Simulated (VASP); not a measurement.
Wanted: the native input for a VASP 6.6.1 run.

- Task: single point
- Functional: PBEsol
- Potentials or basis: VASP PAW PBE potentials, release 64 (Cr_pv)
- Cutoff: 400 eV
- k mesh: 1 × 1 × 1
- Occupations: fermi-dirac, width 0.01 eV
- Spin: collinear spin, ferromagnetic start
- Starting moments: [8.0] μB
- Dipole correction: no
- Further INCAR settings: ALGO = Normal; EDIFF = 1e-06; NBANDS = 16; ISYM = 0

The structure of Cr lies in POSCAR:

```
Cr
1.0
   14.0000000000      0.0000000000      0.0000000000
    0.0000000000     14.4000000000      0.0000000000
    0.0000000000      0.0000000000     14.8000000000
Cr
1
Direct
    0.5000000000      0.5000000000      0.5000000000
```

One way to write it, as run:

INCAR

```
  PREC = Accurate
  ENCUT = 400
  EDIFF = 1E-6
  ISMEAR = -1
  SIGMA = 0.01
  LREAL = F
  LASPH = T
  NELM = 200
  ALGO = Normal
  ISIF = 2
  LWAVE = F
  LCHARG = F
  ISPIN = 2
  MAGMOM = 8
  LORBIT = 11
  LMAXMIX = 4
  GGA = PS
  NBANDS = 16
  ISYM = 0
  GGA_COMPAT = F
```

KPOINTS

```
regular mesh
0
Gamma
  1 1 1
```

Potentials or basis: VASP PAW PBE potentials, release 64 (Cr_pv).

Run with:

```bash
$ cat potpaw_PBE.64/Cr_pv/POTCAR > POTCAR
$ mpirun -np 1 vasp_gam > vasp.out
```

It gave:

The pressure is 0.0 GPa and the band gap on the k mesh is 2.38 eV. The net moment is 6.00 μB per cell. The site moments are Cr +4.59 μB. The valence electrons inside the program's atomic spheres are Cr 10.56.

Caveat: the PAW data sets were made with another functional, which shifts forces and pressure a little.

Run time: 6.5 min on 1 thread of Intel Xeon 8481C, on a shared host, peak memory 2 GiB.
